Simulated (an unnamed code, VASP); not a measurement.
InPd: VASP beside the unnamed code

The input INCAR:

```
ALGO = Fast
EDIFF = 1E-6
ENCUT = 520
GGA = PE
ISIF = 2
ISMEAR = 0
LASPH = T
LCHARG = F
LREAL = F
LWAVE = F
NBANDS = 18
NELM = 80
PREC = Accurate
SIGMA = 0.15
```

KPOINTS

```
k-points
0
Gamma
  14 14 14
```

Contents of POSCAR:

```
InPd
1.0
    3.4209478219      0.0000000000      0.0000000000
    0.0000000000      3.4209478219      0.0000000000
    0.0000000000      0.0000000000      3.0738951443
In Pd
1 1
Direct
   -0.0107680832      0.0000000000      0.0000000000
    0.5116178329      0.5000000000      0.5000000000
```

Input for the unnamed code:

```yaml
crystal:
  lattice:
    - [3.4209478219, 0.0, 0.0]
    - [0.0, 3.4209478219, 0.0]
    - [0.0, 0.0, 3.0738951443]
  atoms:
    - { symbol: In, position: [-0.0107680832, 0.0, 0.0] }
    - { symbol: Pd, position: [0.5116178329, 0.5, 0.5] }
basis:
  ecutwfc: 420
kpoints:
  mp_grid: { grid: [14, 14, 14] }
hamiltonian:
  xc: pbe
scf:
  occupations: { method: gaussian, width: 0.15 }
output:
  forces: true
  stress: true
  eigenvalues: true
```

Change from the starting cell: mode 4 frozen in at -0.038 Å, strain +e along z and -e/2 along x and y -0.0700.

Alike in both runs: task single point; functional PBE; k mesh 14 × 14 × 14; occupations gaussian, width 0.15 eV; no spin polarisation.

|  | VASP | unnamed code |
| --- | --- | --- |
| version | VASP 6.6.1 | unnamed code |
| potentials or method | VASP PAW PBE potentials, release 64 (In_d, Pd) | scalar-relativistic, plane waves, PAW |
| plane-wave cutoff (eV) | 520 | 420 |
| valence electrons in the cell | 23 | 31 |

```csv
,VASP,unnamed code,unnamed code less VASP
gap on the k mesh at the Fermi level (eV),none,none,-
pressure (GPa),1.0,1.0,+0.01
"traceless stress, the component that is largest in VASP (GPa)",2.84,2.84,+0.003
rms of the force components (eV/Å),0.168,0.165,-0.0029
```

Atom by atom the forces differ by 0.003 eV/Å (rms over components). A gap of «none» marks a metal or a gap that the smearing closes. VASP's potentials hold 23 valence electrons a cell and the unnamed code's 31, so a difference there can come from the potentials and not from the codes.

Time and hardware:

- unnamed code: 14 s of wall time on 1 thread of an Intel Xeon 6975P-C (Granite Rapids), started by `dft run input.yaml --threads 1 --pin off --max-ram 2048MiB --backend cpu --events-out ev --progress --plain --runs-dir out`.

Each time is that of a single run on a shared host, so it is rough. A time includes anything else that the run computed. The unnamed code was a development build.
